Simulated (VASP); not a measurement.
# Sn (Pm-3m) in VASP: a series of runs

Sn is run at these levels: LDA; tasks: relaxation of cell and atoms, single point.

Everything below comes from runs of VASP 6.6.1. Logs are shortened: lines on timing, memory, paths and dates and some standing lists are left out, and cuts for length are marked.

**1. The cell of the first run**

Symmetry: Pm-3m, No. 221, cubic system. The conventional cell has a = 3.060 Å, b = 3.060 Å, c = 3.060 Å, α = 90.00°, β = 90.00°, γ = 90.00°. Sn (site symmetry m-3m) has 6 Sn at 3.06 Å within 4.0 Å.

This isn't the form of Sn at room conditions, which is tetragonal (white tin).

**2. Relaxation of cell and atoms, LDA**

The input, INCAR:

```
SYSTEM = Sn
PREC = Accurate
ENCUT = 500
EDIFF = 1E-7
ISMEAR = 1
SIGMA = 0.05
LREAL = .False.
LASPH = .True.
NELM = 120
ALGO = Normal
ISIF = 3
LWAVE = .False.
LCHARG = .False.
GGA = CA
IBRION = 2
NSW = 60
EDIFFG = -0.03
GGA_COMPAT = .False.
NELMIN = 4
```

The input, KPOINTS:

```
Automatic mesh
0
Gamma
  15 15 15
  0 0 0
```

The input, POSCAR:

```
Sn
1.0
    3.0600000000      0.0000000000      0.0000000000
    0.0000000000      3.0600000000      0.0000000000
    0.0000000000      0.0000000000      3.0600000000
Sn
1
Direct
    0.0000000000      0.0000000000      0.0000000000
```

Potentials or basis: VASP PAW LDA potentials, release 64 (Sn_d).

Command:

```console
$ cat potpaw_LDA.64/Sn_d/POTCAR > POTCAR
$ mpirun -np 1 vasp_std > vasp.out
```

OUTCAR:

```text
SYSTEM = Sn
   PREC = Accurate
   ENCUT = 500
   EDIFF = 1E-7
   ISMEAR = 1
   LREAL = .False.
   LASPH = .True.
   NELM = 120
   ISIF = 3
   GGA = CA
   IBRION = 2
   NSW = 60
   EDIFFG = -0.03
   NELMIN = 4

 ion  position               nearest neighbor table
   1  0.000  0.000  0.000-

  LATTYP: Found a simple cubic cell.
 ALAT       =     3.0600000000

  Lattice vectors:

 A1 = (   3.0600000000,   0.0000000000,   0.0000000000)
 A2 = (   0.0000000000,   3.0600000000,   0.0000000000)
 A3 = (   0.0000000000,   0.0000000000,   3.0600000000)

Analysis of symmetry for initial positions (statically):
=====================================================================
 Subroutine PRICEL returns:
 Original cell was already a primitive cell.

 Routine SETGRP: Setting up the symmetry group for a
 simple cubic supercell.

 Subroutine GETGRP returns: Found 48 space group operations
 (whereof 48 operations were pure point group operations)
 out of a pool of 48 trial point group operations.

The static configuration has the point symmetry O_h .

Analysis of symmetry for dynamics (positions and initial velocities):
=====================================================================
 Subroutine PRICEL returns:
 Original cell was already a primitive cell.

 Routine SETGRP: Setting up the symmetry group for a
 simple cubic supercell.

 Subroutine GETGRP returns: Found 48 space group operations
 (whereof 48 operations were pure point group operations)
 out of a pool of 48 trial point group operations.

The dynamic configuration has the point symmetry O_h .

 Subroutine INISYM returns: Found 48 space group operations
 (whereof 48 operations are pure point group operations),
 and found     1 'primitive' translations

----------------------------------------------------------------------------------------

                                     Primitive cell

  volume of cell :      28.6526

  direct lattice vectors                    reciprocal lattice vectors
     3.060000000  0.000000000  0.000000000     0.326797386  0.000000000  0.000000000
     0.000000000  3.060000000  0.000000000     0.000000000  0.326797386  0.000000000
     0.000000000  0.000000000  3.060000000     0.000000000  0.000000000  0.326797386

  length of vectors
     3.060000000  3.060000000  3.060000000     0.326797386  0.326797386  0.326797386

  position of ions in fractional coordinates (direct lattice)
     0.000000000  0.000000000  0.000000000

  ion indices of the primitive-cell ions
   primitive index   ion index
                 1           1

----------------------------------------------------------------------------------------

 KPOINTS: Automatic mesh

Automatic generation of k-mesh.
 Grid dimensions read from file:
 generate k-points for:   15   15   15

 Generating k-lattice:

  Cartesian coordinates                     Fractional coordinates (reciprocal lattice)
     0.021786492  0.000000000  0.000000000     0.066666667  0.000000000  0.000000000
     0.000000000  0.021786492  0.000000000     0.000000000  0.066666667  0.000000000
     0.000000000  0.000000000  0.021786492     0.000000000  0.000000000  0.066666667

  Length of vectors
     0.021786492  0.021786492  0.021786492

  Shift w.r.t. Gamma in fractional coordinates (k-lattice)
     0.000000000  0.000000000  0.000000000

 Subroutine IBZKPT returns following result:
 ===========================================

 Found    120 irreducible k-points:

 Following reciprocal coordinates:
            Coordinates               Weight
  0.000000  0.000000  0.000000      1.000000
  0.066667  0.000000  0.000000      6.000000
  0.133333  0.000000  0.000000      6.000000
  0.200000  0.000000  0.000000      6.000000
  0.266667  0.000000  0.000000      6.000000
  0.333333  0.000000  0.000000      6.000000
[... 16 lines left out ...]
  0.266667  0.200000  0.000000     24.000000
  0.333333  0.200000  0.000000     24.000000
 [... further k-points ...]
   k-points           NKPTS =    120   k-points in BZ     NKDIM =    120   number of bands    NBANDS=     11
   number of dos      NEDOS =    301   number of ions     NIONS =      1
   total plane-waves  NPLWV =  13824
   dimension x,y,z NGX =    24 NGY =   24 NGZ =   24
   dimension x,y,z NGXF=    48 NGYF=   48 NGZF=   48
   ions per type =               1
   NGX,Y,Z   is equivalent  to a cutoff of  13.04, 13.04, 13.04 a.u.
   NGXF,Y,Z  is equivalent  to a cutoff of  26.08, 26.08, 26.08 a.u.
 SYSTEM =  Sn
   PREC   = accura    normal or accurate (medium, high low for compatibility)
   ISTART =      0    job   : 0-new  1-cont  2-samecut
   ICHARG =      2    charge: 1-file 2-atom 10-const
   ISPIN  =      1    spin polarized calculation?
   LNONCOLLINEAR =      F non collinear calculations
   LSORBIT =      F    spin-orbit coupling
   LASPH  =      T    aspherical Exc in radial PAW
   ENCUT  =  500.0 eV  36.75 Ry    6.06 a.u.   5.58  5.58  5.58*2*pi/ulx,y,z
   NELM   =    120;   NELMIN=  4; NELMDL= -5     # of ELM steps
   EDIFF  = 0.1E-06   stopping-criterion for ELM
   LREAL  =      F    real-space projection
   EDIFFG = -.3E-01   stopping-criterion for IOM
   NSW    =     60    number of steps for IOM
   IBRION =      2    ionic relax: 0-MD 1-quasi-New 2-CG
   NFREE  =      1    steps in history (QN), initial steepest desc. (CG)
   ISIF   =      3    stress and relaxation
   ISYM   =      2    0-nonsym 1-usesym 2-fastsym
   POTIM  = 0.5000    time-step for ionic-motion
   TEBEG  =    0.0;   TEEND  =   0.0 temperature during run
   PSTRESS=    0.0 pullay stress
   NELECT =      14.0000    total number of electrons
   NUPDOWN=      -1.0000    fix difference up-down
   EMIN   =  10.00;   EMAX   =-10.00  energy-range for DOS
   EFERMI =   0.00;   METHOD = LEGACY
   ISMEAR =     1;   SIGMA  =   0.05  broadening in eV -4-tet -1-fermi 0-gaus
   EFERMI_NEDOS =   21; number of points for ismear=-14 and -15
   IALGO  =     38    algorithm
   IMIX   =      4    mixing-type and parameters
     AMIX     =   0.40;   BMIX     =  1.00
     AMIX_MAG =   1.60;   BMIX_MAG =  1.00
  volume/ion in A,a.u.               =      28.65       193.36
  Fermi-wavevector in a.u.,A,eV,Ry     =   1.289425  2.436660 22.621275  1.662617
  Thomas-Fermi vector in A             =   2.421319
   LORBIT       =      0    0 simple, 1 ext, 2 COOP (PROOUT), +10 PAW based schemes
   GGA     = CA    functional components
   LHFCALC =     F    Hartree Fock is set to
   AEXX    =    0.0000 exact exchange contribution
   IVDW    =     0    specifies the selected vdW correction
   LEPSILON=     F    determine dielectric tensor
   LRPA    =     F    only Hartree local field effects (RPA)
 conjugate gradient relaxation of ions
 non-spin polarized calculation
 Methfessel and Paxton  Order N= 1 SIGMA  =   0.05
  energy-cutoff  :      500.00
  volume of cell :       28.65
 maximum number of plane-waves:       742
 NGX is ok and might be reduce to    24

--------------------------------------- Ionic step        1  -------------------------------------------

 number of electron      14.0000011 magnetization

 Free energy of the ion-electron system (eV)
  ---------------------------------------------------
  ext. energy  EPLUGINS =         0.00000000
  ---------------------------------------------------
  free energy    TOTEN  =        -4.43640407 eV

  energy without entropy =       -4.43615190  energy(sigma->0) =       -4.43632001

------------------------ aborting loop because EDIFF is reached ----------------------------------------

  FORCE on cell =-STRESS in cart. coord.  units (eV):
  Direction    XX          YY          ZZ          XY          YZ          ZX
  --------------------------------------------------------------------------------------
  -------------------------------------------------------------------------------------
  Total       -0.4972255     -0.4972255     -0.4972255      0.0000000      0.0000000      0.0000000
  in kB      -27.8035153    -27.8035153    -27.8035153      0.0000000      0.0000000      0.0000000
  external PRESSURE =     -27.8035153 kB  Pullay stress =       0.0000000 kB
[... 55 lines left out ...]
  energy  without entropy=       -4.4489540284  energy(sigma->0) =       -4.44909847

--------------------------------------- Ionic step        3  -------------------------------------------

 number of electron      14.0000003 magnetization

 Free energy of the ion-electron system (eV)
  ---------------------------------------------------
  ext. energy  EPLUGINS =         0.00000000
  ---------------------------------------------------
  free energy    TOTEN  =        -4.45059390 eV

  energy without entropy =       -4.45029593  energy(sigma->0) =       -4.45049458

 E-fermi :   7.6094     XC(G=0): -10.5103

 val. band max:        7.5931931751   @ k =   0.4667   0.4000   0.2667
 cond. band min:       7.6115053016   @ k =   0.2667   0.2667   0.0667
 fundamental gap:      0.0183121265
 Fermi energy:         7.6093948164

 k-point     1 :       0.0000    0.0000    0.0000
  band No.  band energies     occupation
      1     -13.9562      2.00000
      2     -13.9562      2.00000
      3     -13.4849      2.00000
      4     -13.4849      2.00000
      5     -13.4849      2.00000
      6      -3.5684      2.00000
      7      13.1629      0.00000
      8      13.1629      0.00000
      9      13.1629      0.00000
     10      16.6631      0.00000
     11      16.6631      0.00000
[... 309 lines left out ...]
 k-point    24 :       0.3333    0.2000    0.0000
  band No.  band energies     occupation
      1     -13.8580      2.00000
      2     -13.6338      2.00000
      3     -13.6187      2.00000
      4     -13.5729      2.00000
      5     -13.5189      2.00000
      6      -1.0628      2.00000
      7       5.8143      2.00000
      8      10.3204      0.00000
      9      15.6904      0.00000
     10      16.9902      0.00000
     11      18.9755      0.00000

 [... further k-points ...]

------------------------ aborting loop because EDIFF is reached ----------------------------------------

  FORCE on cell =-STRESS in cart. coord.  units (eV):
  Direction    XX          YY          ZZ          XY          YZ          ZX
  --------------------------------------------------------------------------------------
  -------------------------------------------------------------------------------------
  Total       -0.0001918     -0.0001918     -0.0001918     -0.0000000      0.0000000      0.0000000
  in kB       -0.0113394     -0.0113394     -0.0113394     -0.0000000      0.0000000      0.0000000
  external PRESSURE =      -0.0113394 kB  Pullay stress =       0.0000000 kB
[... 16 lines left out ...]
  FREE ENERGIE OF THE ION-ELECTRON SYSTEM (eV)
  ---------------------------------------------------
  free  energy   TOTEN  =        -4.4505938998 eV

  energy  without entropy=       -4.4502959295  energy(sigma->0) =       -4.45049458

 reached required accuracy - stopping structural energy minimisation
```

Wall time 59 s (1 thread of Intel Xeon 8481C, shared host); peak memory 0.15 GiB.

Results:

```yaml
Free_energy: -4.4506 eV
Relaxed_volume: 27.10 Å³/atom
Relaxed_cell: a = 3.004 Å, b = 3.004 Å, c = 3.004 Å, α = 90.00°, β = 90.00°, γ = 90.00°
Space_group_after_relaxing_to_0.1_Å: Pm-3m (No. 221)
Energy_gained_by_relaxing: 14.2 meV/atom
Ionic_steps: 3
Pressure_after_relaxing: 0.0 GPa
Band_gap_on_the_k_mesh: zero (bands 7 and 8 overlap by 7.64 eV)
```

The path:
```
step  energy change (eV)  largest force (eV/Å)  pressure (GPa)  volume (Å³)
   1              0.0000                0.0000           -2.78        28.65
   2             -0.0128                0.0000            1.03        26.64
   3             -0.0142                0.0000            0.00        27.10
```

Final structure:
```
CELL_PARAMETERS angstrom
3.00371 0.00000 0.00000
0.00000 3.00371 0.00000
0.00000 0.00000 3.00371
ATOMIC_POSITIONS crystal
Sn 0.00000 0.00000 0.00000
```

Levels at points of the mesh, in eV from the Fermi level:
| k point | band 4 | band 5 | band 6 | band 7 | band 8 | band 9 | band 10 | band 11 |
| --- | --- | --- | --- | --- | --- | --- | --- | --- |
| (0.00, 0.00, 0.00) | -21.09 | -21.09 | -11.18 | 5.55 | 5.55 | 5.55 | 9.05 | 9.05 |

Caveat: spin-orbit coupling is left out, which moves the levels of the heavy elements.

(Part 1 of 2 ends here.)

The gap in the log of VASP goes by the Fermi energy; the results here count the filled bands.